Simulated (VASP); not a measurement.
# CaB6 (P1) in VASP: single point with PBE

Aim: the single point of CaB6 with PBE.

Everything below comes from runs of VASP 6.6.1. Logs are shortened: lines on timing, memory, paths and dates and some standing lists are left out, and cuts for length are marked.

## (1) The cell of the first run

The typed cell holds 14 atoms: a = 8.294 Å, b = 4.147 Å, c = 4.147 Å, α = 90.00°, β = 90.00°, γ = 90.00°.

## (2) Single point, PBE

INCAR reads:

```
PREC = Accurate
ENCUT = 520
EDIFF = 1E-6
ISMEAR = 0
SIGMA = 0.05
LREAL = F
LASPH = T
NELM = 80
ALGO = Normal
ISIF = 2
LWAVE = F
LCHARG = F
GGA = PE
NBANDS = 41
```

KPOINTS reads:

```
regular mesh
0
Gamma
  2 4 4
```

POSCAR reads:

```
CaB6
1.0
    8.2940071454      0.0000000000      0.0000000000
    0.0000000000      4.1470035727      0.0000000000
    0.0000000000      0.0000000000      4.1470035727
Ca B
2 12
Direct
    0.0110760696     -0.0057779068      0.0183122582
    0.5057156241      0.0174186009      0.0249789995
    0.1055668249      0.4908927529      0.4869841476
    0.3963736638      0.4906629484      0.4885062104
    0.2484042953      0.5052071847      0.1815370995
    0.2530012289      0.4966463047      0.7824832902
    0.2483034996      0.1804717519      0.4712380797
    0.2477909609      0.7855676859      0.4866897182
    0.5947336328      0.5105732278      0.4767661675
    0.8960470940      0.5154169661      0.4667914956
    0.7420291413      0.5170388601      0.1796487481
    0.7536558494      0.5013783961      0.7819723188
    0.7473083748      0.2175722746      0.4683082534
    0.7443404487      0.8132662393      0.4760065829
```

Potentials or basis: VASP PAW PBE potentials, release 64 (Ca_sv, B).

On the command line:

```console
> cat potpaw_PBE.64/Ca_sv/POTCAR potpaw_PBE.64/B/POTCAR > POTCAR
> mpirun -np 1 vasp_std > vasp.out
```

OUTCAR:

```text
PREC = Accurate
   ENCUT = 520
   EDIFF = 1E-6
   ISMEAR = 0
   LREAL = F
   LASPH = T
   NELM = 80
   ISIF = 2
   GGA = PE

 ion  position               nearest neighbor table
   1  0.011  0.994  0.018-
   2  0.506  0.017  0.025-
   3  0.106  0.491  0.487-   8 1.70   6 1.73   5 1.74  10 1.74   7 1.75
   4  0.396  0.491  0.489-   9 1.65   6 1.70   8 1.74   5 1.77   7 1.78
   5  0.248  0.505  0.182-   6 1.66   8 1.72   3 1.74   4 1.77   7 1.80
   6  0.253  0.497  0.782-   5 1.66   4 1.70   8 1.72   3 1.73   7 1.84
   7  0.248  0.180  0.471-   8 1.64   3 1.75   4 1.78   5 1.80   6 1.84
   8  0.248  0.786  0.487-   7 1.64   3 1.70   6 1.72   5 1.72   4 1.74
   9  0.595  0.511  0.477-   4 1.65  11 1.74  13 1.75  14 1.77  12 1.83
  10  0.896  0.515  0.467-   3 1.74  13 1.75  11 1.75  12 1.76  14 1.76
  11  0.742  0.517  0.180-  12 1.65  13 1.73   9 1.74  14 1.74  10 1.75
  12  0.754  0.501  0.782-  11 1.65  13 1.75  10 1.76  14 1.81   9 1.83
  13  0.747  0.218  0.468-  14 1.68  11 1.73  10 1.75   9 1.75  12 1.75
  14  0.744  0.813  0.476-  13 1.68  11 1.74  10 1.76   9 1.77  12 1.81

  LATTYP: Found a simple tetragonal cell.
 ALAT       =     4.1470035727
 C/A-ratio  =     2.0000000000

  Lattice vectors:

 A1 = (   0.0000000000,   4.1470035727,   0.0000000000)
 A2 = (   0.0000000000,   0.0000000000,   4.1470035727)
 A3 = (   8.2940071454,   0.0000000000,   0.0000000000)

Analysis of symmetry for initial positions (statically):
=====================================================================
 Subroutine PRICEL returns:
 Original cell was already a primitive cell.

 Routine SETGRP: Setting up the symmetry group for a
 simple tetragonal supercell.

 Subroutine GETGRP returns: Found  1 space group operations
 (whereof  1 operations were pure point group operations)
 out of a pool of 16 trial point group operations.

The static configuration has the point symmetry C_1 .

Analysis of symmetry for dynamics (positions and initial velocities):
=====================================================================
 Subroutine PRICEL returns:
 Original cell was already a primitive cell.

 Routine SETGRP: Setting up the symmetry group for a
 simple tetragonal supercell.

 Subroutine GETGRP returns: Found  1 space group operations
 (whereof  1 operations were pure point group operations)
 out of a pool of 16 trial point group operations.

The dynamic configuration has the point symmetry C_1 .

 Subroutine INISYM returns: Found  1 space group operations
 (whereof  1 operations are pure point group operations),
 and found     1 'primitive' translations

----------------------------------------------------------------------------------------

                                     Primitive cell

  volume of cell :     142.6373

  direct lattice vectors                    reciprocal lattice vectors
     8.294007145  0.000000000  0.000000000     0.120568982  0.000000000  0.000000000
     0.000000000  4.147003573  0.000000000     0.000000000  0.241137964  0.000000000
     0.000000000  0.000000000  4.147003573     0.000000000  0.000000000  0.241137964

  length of vectors
     8.294007145  4.147003573  4.147003573     0.120568982  0.241137964  0.241137964

  position of ions in fractional coordinates (direct lattice)
     0.011076070  0.994222093  0.018312258
     0.505715624  0.017418601  0.024979000
     0.105566825  0.490892753  0.486984148
     0.396373664  0.490662948  0.488506210
     0.248404295  0.505207185  0.181537099
     0.253001229  0.496646305  0.782483290
     0.248303500  0.180471752  0.471238080
     0.247790961  0.785567686  0.486689718
     0.594733633  0.510573228  0.476766168
     0.896047094  0.515416966  0.466791496
     0.742029141  0.517038860  0.179648748
     0.753655849  0.501378396  0.781972319
     0.747308375  0.217572275  0.468308253
     0.744340449  0.813266239  0.476006583

  ion indices of the primitive-cell ions
   primitive index   ion index
                 1           1
                 2           2
                 3           3
                 4           4
                 5           5
                 6           6
                 7           7
                 8           8
                 9           9
                10          10
                11          11
                12          12
                13          13
                14          14

----------------------------------------------------------------------------------------

 KPOINTS: regular mesh

Automatic generation of k-mesh.
 Grid dimensions read from file:
 generate k-points for:    2    4    4

 Generating k-lattice:

  Cartesian coordinates                     Fractional coordinates (reciprocal lattice)
     0.060284491  0.000000000  0.000000000     0.500000000  0.000000000  0.000000000
     0.000000000  0.060284491  0.000000000     0.000000000  0.250000000  0.000000000
     0.000000000  0.000000000  0.060284491     0.000000000  0.000000000  0.250000000

  Length of vectors
     0.060284491  0.060284491  0.060284491

  Shift w.r.t. Gamma in fractional coordinates (k-lattice)
     0.000000000  0.000000000  0.000000000

 Subroutine IBZKPT returns following result:
 ===========================================

 Found     20 irreducible k-points:

 Following reciprocal coordinates:
            Coordinates               Weight
  0.000000  0.000000  0.000000      1.000000
  0.500000  0.000000  0.000000      1.000000
  0.000000  0.250000  0.000000      2.000000
  0.000000  0.000000  0.250000      2.000000
  0.500000  0.250000  0.000000      2.000000
  0.500000  0.000000  0.250000      2.000000
[... 12 lines left out ...]
  0.000000  0.500000  0.500000      1.000000
  0.500000  0.500000  0.500000      1.000000
   k-points           NKPTS =     20   k-points in BZ     NKDIM =     20   number of bands    NBANDS=     41
   number of dos      NEDOS =    301   number of ions     NIONS =     14
   total plane-waves  NPLWV =  65536
   dimension x,y,z NGX =    64 NGY =   32 NGZ =   32
   dimension x,y,z NGXF=   128 NGYF=   64 NGZF=   64
   ions per type =               2  12
   NGX,Y,Z   is equivalent  to a cutoff of  12.83, 12.83, 12.83 a.u.
   NGXF,Y,Z  is equivalent  to a cutoff of  25.66, 25.66, 25.66 a.u.
 SYSTEM =  unknown system
   PREC   = accura    normal or accurate (medium, high low for compatibility)
   ISTART =      0    job   : 0-new  1-cont  2-samecut
   ICHARG =      2    charge: 1-file 2-atom 10-const
   ISPIN  =      1    spin polarized calculation?
   LNONCOLLINEAR =      F non collinear calculations
   LSORBIT =      F    spin-orbit coupling
   LASPH  =      T    aspherical Exc in radial PAW
   ENCUT  =  520.0 eV  38.22 Ry    6.18 a.u.  15.42  7.71  7.71*2*pi/ulx,y,z
   NELM   =     80;   NELMIN=  2; NELMDL= -5     # of ELM steps
   EDIFF  = 0.1E-05   stopping-criterion for ELM
   LREAL  =      F    real-space projection
   EDIFFG = 0.1E-04   stopping-criterion for IOM
   NSW    =      0    number of steps for IOM
   IBRION =     -1    ionic relax: 0-MD 1-quasi-New 2-CG
   NFREE  =      0    steps in history (QN), initial steepest desc. (CG)
   ISIF   =      2    stress and relaxation
   ISYM   =      2    0-nonsym 1-usesym 2-fastsym
   POTIM  = 0.5000    time-step for ionic-motion
   TEBEG  =    0.0;   TEEND  =   0.0 temperature during run
   PSTRESS=    0.0 pullay stress
   NELECT =      56.0000    total number of electrons
   NUPDOWN=      -1.0000    fix difference up-down
   EMIN   =  10.00;   EMAX   =-10.00  energy-range for DOS
   EFERMI =   0.00;   METHOD = LEGACY
   ISMEAR =     0;   SIGMA  =   0.05  broadening in eV -4-tet -1-fermi 0-gaus
   EFERMI_NEDOS =   21; number of points for ismear=-14 and -15
   IALGO  =     38    algorithm
   IMIX   =      4    mixing-type and parameters
     AMIX     =   0.40;   BMIX     =  1.00
     AMIX_MAG =   1.60;   BMIX_MAG =  1.00
  volume/ion in A,a.u.               =      10.19        68.75
  Fermi-wavevector in a.u.,A,eV,Ry     =   1.198744  2.265298 19.551396  1.436987
  Thomas-Fermi vector in A             =   2.334625
   LORBIT       =      0    0 simple, 1 ext, 2 COOP (PROOUT), +10 PAW based schemes
   GGA     = PE    functional components
   LHFCALC =     F    Hartree Fock is set to
   AEXX    =    0.0000 exact exchange contribution
   IVDW    =     0    specifies the selected vdW correction
   LEPSILON=     F    determine dielectric tensor
   LRPA    =     F    only Hartree local field effects (RPA)
 non-spin polarized calculation
 Gauss-broadening in eV      SIGMA  =   0.05
  energy-cutoff  :      520.00
  volume of cell :      142.64
 maximum number of plane-waves:      3872
 NGX is ok and might be reduce to    64

 number of electron      55.9999998 magnetization

 Free energy of the ion-electron system (eV)
  ---------------------------------------------------
  ext. energy  EPLUGINS =         0.00000000
  ---------------------------------------------------
  free energy    TOTEN  =       -89.55325880 eV

  energy without entropy =      -89.55017618  energy(sigma->0) =      -89.55171749

 E-fermi :   4.6677     XC(G=0): -10.5648

 val. band max:        4.6618175888   @ k =   0.0000   0.0000   0.0000
 cond. band min:       4.7180187777   @ k =   0.0000   0.5000   0.0000
 fundamental gap:      0.0562011889
 Fermi energy:         4.6676740497

 k-point     1 :       0.0000    0.0000    0.0000
  band No.  band energies     occupation
      1     -36.4451      2.00000
      2     -36.3625      2.00000
      3     -17.4816      2.00000
      4     -17.4370      2.00000
      5     -17.4310      2.00000
      6     -17.3821      2.00000
[... 32 lines left out ...]
     39       9.4743      0.00000
[... 816 lines left out ...]
     39       9.9221      0.00000
     40      10.0707      0.00000
 [bands above 40 left out]

------------------------ aborting loop because EDIFF is reached ----------------------------------------

  FORCE on cell =-STRESS in cart. coord.  units (eV):
  Direction    XX          YY          ZZ          XY          YZ          ZX
  --------------------------------------------------------------------------------------
  -------------------------------------------------------------------------------------
  Total        1.0424617      0.3408056      0.4504111      0.3630838      0.1375085     -0.7529951
  in kB       11.7094765      3.8281066      5.0592531      4.0783476      1.5445674     -8.4580360
  external PRESSURE =       6.8656121 kB  Pullay stress =       0.0000000 kB

 VOLUME and BASIS-vectors are now :
 -----------------------------------------------------------------------------
  energy-cutoff  :      520.00
  volume of cell :      142.64
      direct lattice vectors                 reciprocal lattice vectors
     8.294007145  0.000000000  0.000000000     0.120568982  0.000000000  0.000000000
     0.000000000  4.147003573  0.000000000     0.000000000  0.241137964  0.000000000
     0.000000000  0.000000000  4.147003573     0.000000000  0.000000000  0.241137964

 POSITION                                       TOTAL-FORCE (eV/Angst)
 -----------------------------------------------------------------------------------
      0.09187      4.12304      0.07594        -0.290277      0.035521     -0.286304
      4.19441      0.07224      0.10359        -0.047980     -0.075110     -0.365809
      0.87557      2.03573      2.01952        -1.982756     -0.177198     -0.349498
      3.28753      2.03478      2.02584         0.184017     -0.125150     -0.432396
      2.06027      2.09510      0.75284         0.468286     -0.808693      0.479817
      2.09839      2.05959      3.24496        -0.412734     -0.364792     -0.039246
      2.05943      0.74842      1.95423         0.146642      1.794275      0.600335
      2.05518      3.25775      2.01830         0.361945      0.154325     -0.380636
      4.93273      2.11735      1.97715         0.951109     -0.002492      0.551659
      7.43182      2.13744      1.93579         0.657945     -0.242626      0.731053
      6.15440      2.14416      0.74500         0.609566     -0.306279     -0.275459
      6.25083      2.07922      3.24284        -0.746318      0.599360     -1.194504
      6.19818      0.90227      1.94208        -0.097138     -0.333239      0.661793
      6.17357      3.37262      1.97400         0.197692     -0.147903      0.299196
 -----------------------------------------------------------------------------------
    total drift:                                0.000320      0.000034      0.000393

  FREE ENERGIE OF THE ION-ELECTRON SYSTEM (eV)
  ---------------------------------------------------
  free  energy   TOTEN  =       -89.5532587985 eV

  energy  without entropy=      -89.5501761818  energy(sigma->0) =      -89.55171749
```

Wall time 2 min (1 thread of Intel Xeon 8481C, shared host); peak memory 0.29 GiB.

What came out:

* Free energy: -89.5533 eV
* Pressure: 0.7 GPa
* Largest force: 2.021 eV/Å
* Band gap on the k mesh: zero (bands 28 and 29 overlap by 0.03 eV)

Forces on the atoms (eV/Å):
```
Ca  -0.290  0.036 -0.286
Ca  -0.048 -0.075 -0.366
B   -1.983 -0.177 -0.349
B    0.184 -0.125 -0.432
B    0.468 -0.809  0.480
B   -0.413 -0.365 -0.039
B    0.147  1.794  0.600
B    0.362  0.154 -0.381
B    0.951 -0.002  0.552
B    0.658 -0.243  0.731
B    0.610 -0.306 -0.275
B   -0.746  0.599 -1.195
B   -0.097 -0.333  0.662
B    0.198 -0.148  0.299
```

Stress tensor (GPa, compression positive):
```
 1.17  0.41 -0.85
 0.41  0.38  0.15
-0.85  0.15  0.51
```

Levels at points of the mesh, in eV from the Fermi level:
| k point | band 25 | band 26 | band 27 | band 28 | band 29 | band 30 | band 31 | band 32 |
| --- | --- | --- | --- | --- | --- | --- | --- | --- |
| (0.00, 0.00, 0.00) | -0.50 | -0.36 | -0.23 | -0.01 | 0.10 | 2.38 | 2.60 | 2.66 |
| (0.50, 0.00, 0.00) | -1.49 | -1.40 | -0.18 | -0.04 | 0.70 | 0.89 | 3.16 | 3.30 |
| (0.00, 0.50, 0.00) | -2.00 | -1.51 | -1.39 | -0.01 | 0.05 | 2.77 | 2.87 | 3.20 |
| (0.00, 0.00, 0.50) | -1.93 | -1.63 | -1.32 | -0.08 | -0.03 | 2.81 | 2.98 | 3.16 |
| (0.50, 0.50, 0.00) | -1.93 | -1.58 | -1.52 | -1.35 | 1.18 | 1.35 | 2.96 | 3.03 |
| (0.50, 0.00, 0.50) | -1.84 | -1.66 | -1.56 | -1.41 | 1.18 | 1.41 | 2.95 | 3.11 |
| (0.00, 0.50, 0.50) | -1.63 | -1.26 | -1.09 | -0.88 | 3.03 | 3.03 | 4.15 | 4.20 |
| (0.50, 0.50, 0.50) | -1.56 | -1.42 | -1.24 | -1.07 | 4.00 | 4.05 | 4.19 | 4.36 |

Caveat: the k points lie up to 0.38 Å⁻¹ apart; the atoms stand as in a frame of molecular dynamics; forces of over 1 eV/Å act on the atoms, so gaps and moduli don't describe the material at rest.

The gap in the log of VASP goes by the Fermi energy; the results here count the filled bands.